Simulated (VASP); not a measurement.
# Fe (Pm-3n) in VASP: notebook

Fe is run at these levels: RPBE; tasks: single point.

Program: VASP 6.6.1. These are calculated values, not measurements. Logs are shortened: lines on timing, memory, paths and dates and some standing lists are left out, and cuts for length are marked.

### Step 1. The cell of the first run

Symmetry: Pm-3n, No. 223, cubic system. The conventional cell has a = 4.411 Å, b = 4.411 Å, c = 4.411 Å, α = 90.00°, β = 90.00°, γ = 90.00°. Fe (site symmetry m-3) has 12 Fe at 2.47 Å within 3.3 Å. Within 2.9 Å of Fe (site symmetry -4m2) lie 14 Fe at 2.21 to 2.70 Å.

### Step 2. Single point, RPBE

File INCAR:

```
PREC = Accurate ; ENCUT = 520
EDIFF = 1E-6 ; ISMEAR = -1
SIGMA = 0.1 ; LREAL = F
LASPH = T ; NELM = 60
ALGO = Normal ; ISIF = 2
LWAVE = F ; LCHARG = F
GGA = RP ; NBANDS = 42
```

File KPOINTS:

```
Automatic mesh
0
Gamma
  8 8 8
```

File POSCAR:

```
Fe
1.0
    4.4106573258      0.0000000000      0.0000000000
    0.0000000000      4.4106573258      0.0000000000
    0.0000000000      0.0000000000      4.4106573258
Fe
8
Direct
    0.0000000000      1.0000000000      1.0000000000
    0.5000000000      0.5000000000      0.5000000000
    0.2500000000      0.0000000000      0.5000000000
    0.7500000000      0.0000000000      0.5000000000
    0.5000000000      0.2500000000      1.0000000000
    0.5000000000      0.7500000000      1.0000000000
    1.0000000000      0.5000000000      0.2500000000
    1.0000000000      0.5000000000      0.7500000000
```

Potentials or basis: VASP PAW PBE potentials, release 64 (Fe).

Run with:

```console
cat potpaw_PBE.64/Fe/POTCAR > POTCAR
mpirun -np 1 vasp_std > vasp.out
```

OUTCAR:

```text
PREC = Accurate
   ENCUT = 520
   EDIFF = 1E-6
   ISMEAR = -1
   LREAL = F
   LASPH = T
   NELM = 60
   ISIF = 2
   GGA = RP

 ion  position               nearest neighbor table
   1  0.000  0.000  0.000-   3 2.47   4 2.47   5 2.47   6 2.47   7 2.47   8 2.47   3 2.47   4 2.47
                             7 2.47   8 2.47   5 2.47   6 2.47
   2  0.500  0.500  0.500-   3 2.47   4 2.47   5 2.47   6 2.47   7 2.47   8 2.47   5 2.47   6 2.47
                             3 2.47   4 2.47   7 2.47   8 2.47
   3  0.250  0.000  0.500-   4 2.21   4 2.21   1 2.47   1 2.47   2 2.47   2 2.47   8 2.70   5 2.70
                             5 2.70   6 2.70   6 2.70   7 2.70   8 2.70   7 2.70
   4  0.750  0.000  0.500-   3 2.21   3 2.21   1 2.47   1 2.47   2 2.47   2 2.47   8 2.70   5 2.70
                             5 2.70   6 2.70   6 2.70   7 2.70   8 2.70   7 2.70
   5  0.500  0.250  0.000-   6 2.21   6 2.21   1 2.47   2 2.47   2 2.47   1 2.47   8 2.70   4 2.70
                             3 2.70   4 2.70   3 2.70   7 2.70   7 2.70   8 2.70
   6  0.500  0.750  0.000-   5 2.21   5 2.21   1 2.47   2 2.47   2 2.47   1 2.47   8 2.70   4 2.70
                             3 2.70   4 2.70   3 2.70   7 2.70   7 2.70   8 2.70
   7  0.000  0.500  0.250-   8 2.21   8 2.21   1 2.47   2 2.47   1 2.47   2 2.47   3 2.70   4 2.70
                             5 2.70   3 2.70   4 2.70   6 2.70   5 2.70   6 2.70
   8  0.000  0.500  0.750-   7 2.21   7 2.21   1 2.47   2 2.47   1 2.47   2 2.47   3 2.70   4 2.70
                             5 2.70   3 2.70   4 2.70   6 2.70   5 2.70   6 2.70

  LATTYP: Found a simple cubic cell.
 ALAT       =     4.4106573258

  Lattice vectors:

 A1 = (   4.4106573258,   0.0000000000,   0.0000000000)
 A2 = (   0.0000000000,   4.4106573258,   0.0000000000)
 A3 = (   0.0000000000,   0.0000000000,   4.4106573258)

Analysis of symmetry for initial positions (statically):
=====================================================================
 Subroutine PRICEL returns:
 Original cell was already a primitive cell.

 Routine SETGRP: Setting up the symmetry group for a
 simple cubic supercell.

 Subroutine GETGRP returns: Found 48 space group operations
 (whereof 24 operations were pure point group operations)
 out of a pool of 48 trial point group operations.

The static configuration has the point symmetry T_h .
 The point group associated with its full space group is O_h .

Analysis of symmetry for dynamics (positions and initial velocities):
=====================================================================
 Subroutine PRICEL returns:
 Original cell was already a primitive cell.

 Routine SETGRP: Setting up the symmetry group for a
 simple cubic supercell.

 Subroutine GETGRP returns: Found 48 space group operations
 (whereof 24 operations were pure point group operations)
 out of a pool of 48 trial point group operations.

The dynamic configuration has the point symmetry T_h .
 The point group associated with its full space group is O_h .

 Subroutine INISYM returns: Found 48 space group operations
 (whereof 24 operations are pure point group operations),
 and found     1 'primitive' translations

----------------------------------------------------------------------------------------

                                     Primitive cell

  volume of cell :      85.8045

  direct lattice vectors                    reciprocal lattice vectors
     4.410657326  0.000000000  0.000000000     0.226723576  0.000000000  0.000000000
     0.000000000  4.410657326  0.000000000     0.000000000  0.226723576  0.000000000
     0.000000000  0.000000000  4.410657326     0.000000000  0.000000000  0.226723576

  length of vectors
     4.410657326  4.410657326  4.410657326     0.226723576  0.226723576  0.226723576

  position of ions in fractional coordinates (direct lattice)
     0.000000000  0.000000000  0.000000000
     0.500000000  0.500000000  0.500000000
     0.250000000  0.000000000  0.500000000
     0.750000000  0.000000000  0.500000000
     0.500000000  0.250000000  0.000000000
     0.500000000  0.750000000  0.000000000
     0.000000000  0.500000000  0.250000000
     0.000000000  0.500000000  0.750000000

  ion indices of the primitive-cell ions
   primitive index   ion index
                 1           1
                 2           2
                 3           3
                 4           4
                 5           5
                 6           6
                 7           7
                 8           8

----------------------------------------------------------------------------------------

 KPOINTS: Automatic mesh

Automatic generation of k-mesh.
 Grid dimensions read from file:
 generate k-points for:    8    8    8

 Generating k-lattice:

  Cartesian coordinates                     Fractional coordinates (reciprocal lattice)
     0.028340447  0.000000000  0.000000000     0.125000000  0.000000000  0.000000000
     0.000000000  0.028340447  0.000000000     0.000000000  0.125000000  0.000000000
     0.000000000  0.000000000  0.028340447     0.000000000  0.000000000  0.125000000

  Length of vectors
     0.028340447  0.028340447  0.028340447

  Shift w.r.t. Gamma in fractional coordinates (k-lattice)
     0.000000000  0.000000000  0.000000000

 Subroutine IBZKPT returns following result:
 ===========================================

 Found     35 irreducible k-points:

 Following reciprocal coordinates:
            Coordinates               Weight
  0.000000  0.000000  0.000000      1.000000
  0.125000  0.000000  0.000000      6.000000
  0.250000  0.000000  0.000000      6.000000
  0.375000  0.000000  0.000000      6.000000
  0.500000  0.000000  0.000000      3.000000
  0.125000  0.125000  0.000000     12.000000
[... 16 lines left out ...]
  0.375000  0.375000  0.125000     24.000000
  0.500000  0.375000  0.125000     24.000000
 [... further k-points ...]
   k-points           NKPTS =     35   k-points in BZ     NKDIM =     35   number of bands    NBANDS=     42
   number of dos      NEDOS =    301   number of ions     NIONS =      8
   total plane-waves  NPLWV =  46656
   dimension x,y,z NGX =    36 NGY =   36 NGZ =   36
   dimension x,y,z NGXF=    72 NGYF=   72 NGZF=   72
   ions per type =               8
   NGX,Y,Z   is equivalent  to a cutoff of  13.57, 13.57, 13.57 a.u.
   NGXF,Y,Z  is equivalent  to a cutoff of  27.14, 27.14, 27.14 a.u.
 SYSTEM =  unknown system
   PREC   = accura    normal or accurate (medium, high low for compatibility)
   ISTART =      0    job   : 0-new  1-cont  2-samecut
   ICHARG =      2    charge: 1-file 2-atom 10-const
   ISPIN  =      1    spin polarized calculation?
   LNONCOLLINEAR =      F non collinear calculations
   LSORBIT =      F    spin-orbit coupling
   LASPH  =      T    aspherical Exc in radial PAW
   ENCUT  =  520.0 eV  38.22 Ry    6.18 a.u.   8.20  8.20  8.20*2*pi/ulx,y,z
   NELM   =     60;   NELMIN=  2; NELMDL= -5     # of ELM steps
   EDIFF  = 0.1E-05   stopping-criterion for ELM
   LREAL  =      F    real-space projection
   EDIFFG = 0.1E-04   stopping-criterion for IOM
   NSW    =      0    number of steps for IOM
   IBRION =     -1    ionic relax: 0-MD 1-quasi-New 2-CG
   NFREE  =      0    steps in history (QN), initial steepest desc. (CG)
   ISIF   =      2    stress and relaxation
   ISYM   =      2    0-nonsym 1-usesym 2-fastsym
   POTIM  = 0.5000    time-step for ionic-motion
   TEBEG  =    0.0;   TEEND  =   0.0 temperature during run
   PSTRESS=    0.0 pullay stress
   NELECT =      64.0000    total number of electrons
   NUPDOWN=      -1.0000    fix difference up-down
   EMIN   =  10.00;   EMAX   =-10.00  energy-range for DOS
   EFERMI =   0.00;   METHOD = LEGACY
   ISMEAR =    -1;   SIGMA  =   0.10  broadening in eV -4-tet -1-fermi 0-gaus
   EFERMI_NEDOS =   21; number of points for ismear=-14 and -15
   IALGO  =     38    algorithm
   IMIX   =      4    mixing-type and parameters
     AMIX     =   0.40;   BMIX     =  1.00
     AMIX_MAG =   1.60;   BMIX_MAG =  1.00
  volume/ion in A,a.u.               =      10.73        72.38
  Fermi-wavevector in a.u.,A,eV,Ry     =   1.484675  2.805630 29.990791  2.204261
  Thomas-Fermi vector in A             =   2.598182
   LORBIT       =      0    0 simple, 1 ext, 2 COOP (PROOUT), +10 PAW based schemes
   GGA     = RP    functional components
   LHFCALC =     F    Hartree Fock is set to
   AEXX    =    0.0000 exact exchange contribution
   IVDW    =     0    specifies the selected vdW correction
   LEPSILON=     F    determine dielectric tensor
   LRPA    =     F    only Hartree local field effects (RPA)
 non-spin polarized calculation
  energy-cutoff  :      520.00
  volume of cell :       85.80
 maximum number of plane-waves:      2360
 NGX is ok and might be reduce to    36
   NGX = 17   NGY = 17   NGZ = 17

 number of electron      64.0000020 magnetization

 Free energy of the ion-electron system (eV)
  ---------------------------------------------------
  ext. energy  EPLUGINS =         0.00000000
  ---------------------------------------------------
  free energy    TOTEN  =       -59.20148469 eV

  energy without entropy =      -58.58142288  energy(sigma->0) =      -58.89145379

 E-fermi :   6.6074     XC(G=0): -13.3933

 val. band max:        6.6048433938   @ k =   0.5000   0.5000   0.0000
 cond. band min:       6.6116433000   @ k =   0.3750   0.2500   0.1250
 fundamental gap:      0.0067999062
 Fermi energy:         6.6074126520

 k-point     1 :       0.0000    0.0000    0.0000
  band No.  band energies     occupation
      1      -2.1331      2.00000
      2       1.8538      2.00000
      3       1.8538      2.00000
      4       2.6037      2.00000
      5       2.8202      2.00000
      6       2.8202      2.00000
[... 34 lines left out ...]
     41       7.4224      0.00058
     42       9.0003      0.00000

 k-point     2 :       0.1250    0.0000    0.0000
  band No.  band energies     occupation
      1      -1.9983      2.00000
      2       1.7637      2.00000
      3       1.9448      2.00000
      4       2.3349      2.00000
      5       2.7988      2.00000
      6       2.7988      2.00000
[... 979 lines left out ...]
     41       7.4065      0.00068
     42       7.5047      0.00025

 k-point    24 :       0.5000    0.3750    0.1250
  band No.  band energies     occupation
      1       0.8280      2.00000
      2       0.8611      2.00000
      3       1.7968      2.00000
      4       1.9537      2.00000
      5       2.3369      2.00000
      6       2.3844      2.00000
[... 34 lines left out ...]
     41       7.3623      0.00105
     42       7.6793      0.00004

 [... further k-points ...]
[... 5 lines left out ...]
  --------------------------------------------------------------------------------------
  -------------------------------------------------------------------------------------
  Total       -0.3327887     -0.3327887     -0.3327887     -0.0000000     -0.0000000      0.0000000
  in kB       -6.2139700     -6.2139700     -6.2139700     -0.0000000     -0.0000000      0.0000000
  external PRESSURE =      -6.2139700 kB  Pullay stress =       0.0000000 kB

 VOLUME and BASIS-vectors are now :
 -----------------------------------------------------------------------------
  energy-cutoff  :      520.00
  volume of cell :       85.80
      direct lattice vectors                 reciprocal lattice vectors
     4.410657326  0.000000000  0.000000000     0.226723576  0.000000000  0.000000000
     0.000000000  4.410657326  0.000000000     0.000000000  0.226723576  0.000000000
     0.000000000  0.000000000  4.410657326     0.000000000  0.000000000  0.226723576

 POSITION                                       TOTAL-FORCE (eV/Angst)
 -----------------------------------------------------------------------------------
      0.00000      0.00000      0.00000        -0.000000     -0.000000     -0.000000
      2.20533      2.20533      2.20533        -0.000000     -0.000000     -0.000000
      1.10266      0.00000      2.20533         0.000000      0.000000     -0.000000
      3.30799      0.00000      2.20533        -0.000000     -0.000000      0.000000
      2.20533      1.10266      0.00000         0.000000     -0.000000      0.000000
      2.20533      3.30799      0.00000        -0.000000      0.000000     -0.000000
      0.00000      2.20533      1.10266        -0.000000     -0.000000     -0.000000
      0.00000      2.20533      3.30799        -0.000000     -0.000000      0.000000
 -----------------------------------------------------------------------------------
    total drift:                                0.000000      0.000000     -0.000000

  FREE ENERGIE OF THE ION-ELECTRON SYSTEM (eV)
  ---------------------------------------------------
  free  energy   TOTEN  =       -59.2014846943 eV

  energy  without entropy=      -58.5814228801  energy(sigma->0) =      -58.89145379
```

It took 2.7 min on 1 thread of Intel Xeon 6975P-C, shared host; peak memory 0.24 GiB.

What came out:

```
Free energy            : -59.2015 eV
Pressure               : -0.6 GPa
Band gap on the k mesh : zero (band 32 reaches 6.97 eV, above the bottom of band 33 at 6.44 eV)
```

Levels at points of the mesh, in eV from the Fermi level:
| k point | band 28 | band 29 | band 30 | band 31 | band 32 | band 33 | band 34 | band 35 | band 36 | band 37 |
| --- | --- | --- | --- | --- | --- | --- | --- | --- | --- | --- |
| (0.00, 0.00, 0.00) | -0.46 | -0.33 | -0.33 | -0.33 | -0.17 | -0.17 | 0.19 | 0.19 | 0.54 | 0.54 |
| (0.50, 0.00, 0.00) | -0.77 | -0.61 | -0.61 | -0.13 | -0.13 | 0.25 | 0.25 | 0.27 | 0.27 | 0.36 |
| (0.50, 0.50, 0.00) | -0.54 | -0.28 | -0.11 | -0.11 | 0.00 | 0.00 | 0.04 | 0.30 | 0.30 | 0.44 |
| (0.50, 0.50, 0.50) | -0.57 | -0.57 | -0.57 | 0.36 | 0.36 | 0.36 | 0.36 | 0.36 | 0.36 | 0.47 |

Caveat: the PAW data sets were made with another functional, which shifts forces and pressure a little; the run has no spin polarisation. Spin polarisation is off, so any magnetic state and its effect on volume and gap are missing.

### Step 3. Single point, RPBE, collinear spin, ferromagnetic start

This run uses another cell than the first one, of 12.26 Å³/atom, 1.143 times its volume.

File INCAR:

```
SYSTEM = Fe
ALGO = Normal
EDIFF = 1E-7
ENCUT = 520
GGA = RP
ISIF = 2
ISMEAR = -1
ISPIN = 2
LASPH = .True.
LCHARG = .False.
LMAXMIX = 4
LORBIT = 11
LREAL = .False.
LWAVE = .False.
MAGMOM = 2.572 2.572 2.522 2.522 2.522 2.522 2.522 2.522
NBANDS = 46
NELM = 150
PREC = Accurate
SIGMA = 0.05
```

File KPOINTS:

```
k-points
0
Gamma
  7 7 7
  0 0 0
```

File POSCAR:

```
Fe
1.0
    4.6119602615      0.0000000000      0.0000000000
    0.0000000000      4.6119602615      0.0000000000
    0.0000000000      0.0000000000      4.6119602615
Fe
8
Direct
    1.0000000000      0.0000000000      0.0000000000
    0.5000000000      0.5000000000      0.5000000000
    0.2500000000      0.0000000000      0.5000000000
    0.7500000000      1.0000000000      0.5000000000
    0.5000000000      0.2500000000      1.0000000000
    0.5000000000      0.7500000000      0.0000000000
    0.0000000000      0.5000000000      0.2500000000
    0.0000000000      0.5000000000      0.7500000000
```

Potentials or basis: VASP PAW PBE potentials, release 64 (Fe).

Run with:

```console
cat potpaw_PBE.64/Fe/POTCAR > POTCAR
mpirun -np 1 vasp_std > vasp.out
```

It took 8.7 min on 1 thread of Oxide Virtual Turin-like, shared host; peak memory 0.27 GiB.

The run converged. Its results:

* Free energy: -61.4718 eV
* Pressure: -0.1 GPa
* Band gap on the k mesh: zero (filled and empty bands overlap)
* Net moment: 20.00 μB per cell
* Site moments: Fe +2.50, +2.51 μB
* Valence electrons inside the program's atomic spheres: Fe 7.14

Levels at points of the mesh, in eV from the Fermi level:
Spin up:
```csv
k point,band 39,band 40,band 41,band 42,band 43,band 44,band 45,band 46
"(0.00, 0.00, 0.00)",-0.50,-0.50,-0.50,1.44,1.44,1.44,2.95,2.95
```
Spin down:
```
           k point  band 19  band 20  band 21  band 22  band 23  band 24  band 25  band 26
(0.00, 0.00, 0.00)    -1.04    -0.61    -0.32    -0.32     0.39     0.39     0.39     1.27
```

Caveat: the PAW data sets were made with another functional, which shifts forces and pressure a little.
